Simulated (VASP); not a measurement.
A run of VASP 6.6.1:

INCAR

```
  PREC = Accurate
  ENCUT = 500
  EDIFF = 1E-6
  ISMEAR = 0
  SIGMA = 0.05
  LREAL = F
  LASPH = T
  NELM = 120
  ALGO = Normal
  ISIF = 2
  LWAVE = F
  LCHARG = T
  GGA = PS
  LELF = T
  LVHAR = T
  NBANDS = 15
  GGA_COMPAT = F
```

The input KPOINTS:

```
regular mesh
0
Gamma
  10 10 10
```

The input POSCAR:

```
CaS
1.0
    0.0000000000      2.7399634144      2.7399634144
    2.7399634144      0.0000000000      2.7399634144
    2.7399634144      2.7399634144      0.0000000000
Ca S
1 1
Direct
    0.0000000000      0.0000000000      0.0000000000
    0.5000000000      0.5000000000      0.5000000000
```

Potentials or basis: VASP PAW PBE potentials, release 64 (Ca_sv, S).

Run with:

```bash
$ cat potpaw_PBE.64/Ca_sv/POTCAR potpaw_PBE.64/S/POTCAR > POTCAR
$ mpirun -np 1 vasp_std > vasp.out
```

Hardware: 1 thread of Intel(R) Xeon(R) Platinum 8375C CPU @ 2.90GHz (Ice Lake), with other jobs on the host.

Problem. How long does it take, and how much memory?

Solution. Wall time 34 s on 1 thread of Intel(R) Xeon(R) Platinum 8375C CPU @ 2.90GHz (Ice Lake) (shared host), peak memory 0.17 GiB. Counts: scf iterations 12, k points 47.
